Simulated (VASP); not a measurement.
# Cr (P6/mmm) in VASP: notebook, part 2 of 2

VASP 6.6.1. Earlier steps stand in the parts before.

## Step 4: Single point, RPBE, collinear spin (11.12 Å³/atom)

This run uses another cell than the first one, of 11.12 Å³/atom.

Input file INCAR:

```
SYSTEM = Cr
PREC = Accurate
ENCUT = 500
EDIFF = 1E-6
ISMEAR = -1
SIGMA = 0.05
LREAL = .False.
LASPH = .True.
NELM = 200
ALGO = Normal
ISIF = 2
LWAVE = .False.
LCHARG = .False.
ISPIN = 2
MAGMOM = -0.002 0.102 0.102
LORBIT = 11
LMAXMIX = 4
GGA = RP
NBANDS = 29
GGA_COMPAT = .False.
```

Input file KPOINTS:

```
Automatic mesh
0
Gamma
  10 10 15
  0 0 0
```

Input file POSCAR:

```
Cr
1.0
    4.1456433283      0.0000000000      0.0000000000
   -2.0728216641      3.5902324373      0.0000000000
    0.0000000000      0.0000000000      2.2422060476
Cr
3
Direct
    1.0000000000      1.0000000000      0.0000000000
    0.3333333333      0.6666666667      0.5000000000
    0.6666666667      0.3333333333      0.5000000000
```

Potentials or basis: VASP PAW PBE potentials, release 64 (Cr_pv).

Started as:

```
cat potpaw_PBE.64/Cr_pv/POTCAR > POTCAR
mpirun -np 1 vasp_std > vasp.out
```

OUTCAR:

```text
SYSTEM = Cr
   PREC = Accurate
   ENCUT = 500
   EDIFF = 1E-6
   ISMEAR = -1
   LREAL = .False.
   LASPH = .True.
   NELM = 200
   ISIF = 2
   ISPIN = 2
   LORBIT = 11
   GGA = RP

 ion  position               nearest neighbor table
   1  0.000  0.000  0.000-   2 2.64   3 2.64   2 2.64   3 2.64   2 2.64   2 2.64   3 2.64   3 2.64
                             3 2.64   3 2.64   2 2.64   2 2.64
   2  0.333  0.667  0.500-   3 2.39   3 2.39   3 2.39   1 2.64   1 2.64   1 2.64   1 2.64   1 2.64
                             1 2.64
   3  0.667  0.333  0.500-   2 2.39   2 2.39   2 2.39   1 2.64   1 2.64   1 2.64   1 2.64   1 2.64
                             1 2.64

  LATTYP: Found a hexagonal cell.
 ALAT       =     4.1456433283
 C/A-ratio  =     0.5408584073

  Lattice vectors:

 A1 = (   4.1456433283,   0.0000000000,   0.0000000000)
 A2 = (  -2.0728216641,   3.5902324373,   0.0000000000)
 A3 = (   0.0000000000,   0.0000000000,   2.2422060476)

Analysis of symmetry for initial positions (statically):
=====================================================================
 Subroutine PRICEL returns:
 Original cell was already a primitive cell.

 Routine SETGRP: Setting up the symmetry group for a
 hexagonal supercell.

 Subroutine GETGRP returns: Found 24 space group operations
 (whereof 24 operations were pure point group operations)
 out of a pool of 24 trial point group operations.

The static configuration has the point symmetry D_6h.

Analysis of symmetry for dynamics (positions and initial velocities):
=====================================================================
 Subroutine PRICEL returns:
 Original cell was already a primitive cell.

 Routine SETGRP: Setting up the symmetry group for a
 hexagonal supercell.

 Subroutine GETGRP returns: Found 24 space group operations
 (whereof 24 operations were pure point group operations)
 out of a pool of 24 trial point group operations.

The dynamic configuration has the point symmetry D_6h.

Analysis of structural, dynamic, and magnetic symmetry:
[... 153 lines left out ...]
  ---------------------------------------------------
  ext. energy  EPLUGINS =         0.00000000
  ---------------------------------------------------
  free energy    TOTEN  =       -25.77245062 eV

  energy without entropy =      -25.72793329  energy(sigma->0) =      -25.75019195

 E-fermi :  11.5598     XC(G=0): -13.7458

 val. band max:       11.5512039867   @ k =   0.1000   0.0000   0.2667
 cond. band min:      11.5605411104   @ k =   0.1000   0.0000   0.4000
 fundamental gap:      0.0093371237
 Fermi energy:        11.5598360737

 spin component 1

 k-point     1 :       0.0000    0.0000    0.0000
  band No.  band energies     occupation
      1     -31.6851      1.00000
      2     -31.6851      1.00000
      3     -31.6430      1.00000
      4     -31.6430      1.00000
      5     -31.0095      1.00000
      6     -31.0095      1.00000
[... 757 lines left out ...]
     28      19.0524      0.00000
     29      19.1117      0.00000

 [... further k-points ...]

 spin component 2

 k-point     1 :       0.0000    0.0000    0.0000
  band No.  band energies     occupation
      1     -31.6840      1.00000
      2     -31.6840      1.00000
      3     -31.6425      1.00000
      4     -31.6425      1.00000
      5     -31.0085      1.00000
      6     -31.0085      1.00000
[... 757 lines left out ...]
     28      18.9086      0.00000
     29      19.1126      0.00000

 [... further k-points ...]
[... 5 lines left out ...]
  --------------------------------------------------------------------------------------
  -------------------------------------------------------------------------------------
  Total        4.3519339      4.3519339      4.9525267      0.0000000     -0.0000000      0.0000000
  in kB      208.9309849    208.9309849    237.7647054      0.0000000     -0.0000000      0.0000000
  external PRESSURE =     218.5422250 kB  Pullay stress =       0.0000000 kB

 VOLUME and BASIS-vectors are now :
 -----------------------------------------------------------------------------
  energy-cutoff  :      500.00
  volume of cell :       33.37
      direct lattice vectors                 reciprocal lattice vectors
     4.145643328  0.000000000  0.000000000     0.241217085  0.139266749  0.000000000
    -2.072821664  3.590232437  0.000000000     0.000000000  0.278533498  0.000000000
     0.000000000  0.000000000  2.242206048     0.000000000  0.000000000  0.445989342

 POSITION                                       TOTAL-FORCE (eV/Angst)
 -----------------------------------------------------------------------------------
      0.00000      0.00000      0.00000        -0.000000      0.000000      0.000000
     -0.00000      2.39349      1.12110         0.000000      0.000000      0.000000
      2.07282      1.19674      1.12110        -0.000000      0.000000     -0.000000
 -----------------------------------------------------------------------------------
    total drift:                               -0.000000      0.000000      0.000000

  FREE ENERGIE OF THE ION-ELECTRON SYSTEM (eV)
  ---------------------------------------------------
  free  energy   TOTEN  =       -25.7724506212 eV

  energy  without entropy=      -25.7279332882  energy(sigma->0) =      -25.75019195

 total charge

# of ion       s       p       d       tot
------------------------------------------
    1        0.462   6.421   4.271  11.153
    2        0.473   6.399   4.351  11.224
    3        0.473   6.399   4.351  11.224
--------------------------------------------------
tot          1.409  19.220  12.973  33.601

 magnetization (x)

# of ion       s       p       d       tot
------------------------------------------
    1       -0.000  -0.000   0.000   0.000
    2        0.000   0.000   0.001   0.001
    3        0.000   0.000   0.001   0.001
--------------------------------------------------
tot          0.000   0.000   0.002   0.002
```

stdout:

```text
POSCAR found type information on POSCAR Cr
 POSCAR found :  1 types and       3 ions
 scaLAPACK will be used
 -----------------------------------------------------------------------------
|                                                                             |
|                                                                             |
|     You enforced a specific xc type in the INCAR file but a different       |
|     I HOPE YOU KNOW WHAT YOU ARE DOING!                                     |
|                                                                             |
 -----------------------------------------------------------------------------

 LDA part: xc-table for (Slater+PW92), standard interpolation
 POSCAR, INCAR and KPOINTS ok, starting setup
 FFT: planning ... GRIDC
 FFT: planning ... GRID_SOFT
 FFT: planning ... GRID
 WAVECAR not read
 entering main loop
```

Run time: 3.3 min. Hardware: 1 thread of Oxide Virtual Turin-like, shared host; peak memory 0.21 GiB.

Results:

* Free energy: -25.7725 eV
* Pressure: 21.9 GPa
* Band gap on the k mesh: zero (filled and empty bands overlap)
* Net moment: 0.00 μB per cell
* Valence electrons inside the program's atomic spheres: Cr 11.15, 11.22 (each value once)

Caveat: the cell stands under pressure; the PAW data sets were made with another functional, which shifts forces and pressure a little.
